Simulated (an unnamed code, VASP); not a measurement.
One calculation of V, two programs

Contents of INCAR:

```
SYSTEM = V
ALGO = Normal ; EDIFF = 1E-6
ENCUT = 520 ; GGA = PS
ISIF = 2 ; ISMEAR = -1
ISPIN = 2 ; LASPH = .TRUE.
LCHARG = .TRUE. ; LELF = .TRUE.
LMAXMIX = 4 ; LORBIT = 11
LREAL = .FALSE. ; LVHAR = .TRUE.
LWAVE = .FALSE. ; MAGMOM = 1.5
NBANDS = 16 ; NELM = 150
PREC = Accurate ; SIGMA = 0.03
```

Contents of KPOINTS:

```
k-points
0
G
  19 19 19
  0 0 0
```

File POSCAR:

```
V
1.0
   -1.4925515474      1.4925515474      1.4925515474
    1.4925515474     -1.4925515474      1.4925515474
    1.4925515474      1.4925515474     -1.4925515474
V
1
Direct
    0.0000000000      0.0000000000      0.0000000000
```

Input for the unnamed code:

```yaml
crystal:
  lattice:
    - [-1.4925515474, 1.4925515474, 1.4925515474]
    - [1.4925515474, -1.4925515474, 1.4925515474]
    - [1.4925515474, 1.4925515474, -1.4925515474]
  atoms:
    - { symbol: V, position: [0.0, 0.0, 0.0], spin: 1.5 }
magnetization:
  spin_polarized: true
kpoints:
  mp_grid: { grid: [19, 19, 19] }
  band_path:
    path:
      - [0.0, 0.0, 0.0]
      - [0.5, -0.5, 0.5]
      - [0.0, 0.0, 0.5]
      - [0.0, 0.0, 0.0]
      - [0.25, 0.25, 0.25]
      - [0.5, -0.5, 0.5]
      - [0.25, 0.25, 0.25]
      - [0.0, 0.0, 0.5]
    npoints: 5
scf:
  occupations: { method: fermi_dirac, width: 0.03 }
hamiltonian:
  xc: pbesol
  pseudopotentials: { kind: all_electron, lapw: { basis_error: 0.001 } }
output:
  forces: true
  stress: true
  eigenvalues: true
```

Change from the starting cell: volume scaled by 0.96.

Alike in both runs: task single point; functional PBEsol; k mesh 19 × 19 × 19; occupations fermi-dirac, width 0.03 eV; collinear spin.

```csv
,VASP,unnamed code
version,VASP 6.6.1,unnamed code
potentials or method,"VASP PAW PBE potentials, release 64 (V_sv), cutoff 520 eV","all-electron LAPW, scalar-relativistic"
```

VASP gave:

| Property | Result |
| --- | --- |
| pressure (GPa) | -5.0 |
| net moment per atom (μB) | 0.00 |

Q: Which values does the unnamed code return?

A: Pressure (GPa): -5.2; net moment per atom (μB): 0.00.

VASP's potentials were made for PBE, not for PBEsol. The unnamed code ran all-electron here, and VASP with PAW potentials. The unnamed code's warnings: seeded moment not kept.

Run times:

- unnamed code: 32 s of wall time on 1 thread of an Arm Neoverse V1, started by `dft run input.yaml --threads 1 --pin off --max-ram 3072MiB --backend cpu --events-out ev --progress --plain --runs-dir out`.

Each run was timed once on a host shared with other jobs, which can slow it. A time includes anything else that the run computed. The unnamed code was a development build.
